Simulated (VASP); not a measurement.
The system is Cu.

```
CELL_PARAMETERS angstrom
0.00000 1.80750 1.80750
1.80750 0.00000 1.80750
1.80750 1.80750 0.00000
ATOMIC_POSITIONS crystal
Cu 0.00000 0.00000 0.00000
```

```yaml
Program: VASP 6.6.1
Task: relaxation of cell and atoms
Functional: PBE
Dispersion: D4
Potentials_or_basis: VASP PAW PBE potentials, release 64 (Cu)
Cutoff: 600 eV
k_mesh: 14 × 14 × 14
Occupations: methfessel-paxton, width 0.1 eV
Spin: no spin polarisation
```

At the start: pressure -4.6 GPa; volume 11.81 Å³/atom.

Problem. How do energy, volume and symmetry change on relaxing?

Solution. Over 3 steps the energy falls by 5.4 meV/atom and the volume is 11.45 Å³/atom (-3.1 %); space group Fm-3m (No. 225, to 0.1 Å) before and after.

The path:
| step | energy change (eV) | largest force (eV/Å) | pressure (GPa) | volume (Å³) |
| --- | --- | --- | --- | --- |
| 1 | 0.0000 | 0.0000 | -4.62 | 11.81 |
| 2 | -0.0034 | 0.0000 | 3.17 | 11.24 |
| 3 | -0.0054 | 0.0000 | 0.01 | 11.45 |

Final structure:
```
Cu
1.0
     0.00000    1.78887    1.78887
     1.78887    0.00000    1.78887
     1.78887    1.78887    0.00000
Cu
1
Direct
  0.00000 0.00000 0.00000
```

Run time: the PBE+D4 cell relaxation behind this took 46 s of wall time on one MPI rank of Intel Xeon 8259CL. Command: `mpirun -np 1 vasp_std > vasp.out`. The host was shared with other jobs, which can slow a run.
